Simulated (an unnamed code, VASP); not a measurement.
**One calculation of Te, two programs**

The input INCAR:

```
PREC = Accurate
ENCUT = 500
EDIFF = 1E-7
ISMEAR = -1
SIGMA = 0.1
LREAL = F
LASPH = T
NELM = 120
ALGO = Normal
ISIF = 3
LWAVE = F
LCHARG = F
GGA = RE
IBRION = 2
NSW = 80
EDIFFG = -0.01
GGA_COMPAT = F
NELMIN = 4
```

The input KPOINTS:

```
regular mesh
0
Gamma
  7 7 9
```

File POSCAR:

```
Te
1.0
    5.4620799878      0.0000000000      0.0000000000
   -2.7310399939      4.7303000269      0.0000000000
    0.0000000000      0.0000000000      3.3482550325
Te
3
Direct
    0.0000000000      0.0000000000      0.0000000000
    0.3333333333      0.6666666667      0.5000000000
    0.6666666667      0.3333333333      0.5000000000
```

Input for the unnamed code:

```yaml
crystal:
  lattice:
    - [5.4620799878, 0.0, 0.0]
    - [-2.7310399939, 4.7303000269, 0.0]
    - [0.0, 0.0, 3.3482550325]
  atoms:
    - { symbol: Te, position: [0.0, 0.0, 0.0] }
    - { symbol: Te, position: [0.3333333333, 0.6666666667, 0.5] }
    - { symbol: Te, position: [0.6666666667, 0.3333333333, 0.5] }
hamiltonian:
  xc: revpbe
  pseudopotentials:
    kind: paw
    paw:
      Te: "pseudopotentials/Te.paw"
basis:
  ecutwfc: 420
  fft_grid_basis: typed
kpoints:
  mp_grid: { grid: [7, 7, 9], shift: [0, 0, 0] }
magnetization:
  spin_polarized: false
scf:
  occupations: { method: fermi_dirac, width: 0.1 }
relax:
  max_steps: 60
  f_tol: 0.01
  cell: {}
```

Alike in both runs: task relaxation of cell and atoms; functional revPBE; k mesh 7 × 7 × 9; occupations fermi-dirac, width 0.1 eV; no spin polarisation.

|  | VASP | unnamed code |
| --- | --- | --- |
| version | VASP 6.6.1 | unnamed code |
| potentials or method | VASP PAW PBE potentials, release 64 (Te) | plane waves (420 eV) with PAW, scalar-relativistic |
| plane-wave cutoff (eV) | 500 | 420 |
| valence electrons in the cell | 18 | 48 |

The unnamed code gave:

```
relaxed volume (Å³/atom)                                                      : 29.60
relaxed length of the cell vector where the two differ most in proportion (Å) : 5.587
```

Estimate VASP's values.

relaxed volume (Å³/atom): 29.53; relaxed length of the cell vector where the two differ most in proportion (Å): 5.579.

VASP's potentials were made for PBE, not for revPBE. VASP's potentials hold 18 valence electrons a cell and the unnamed code's 48, so a difference there can come from the potentials and not from the codes.

Spin-orbit coupling is off throughout.

Run times:

- unnamed code: 21 s of wall time on 2 threads of an Intel Xeon Platinum 8488C (Sapphire Rapids).

Each run was timed once on a host shared with other jobs, which can slow it. The unnamed code's time covers its whole relaxation, of 8 steps. The unnamed code was a development build.
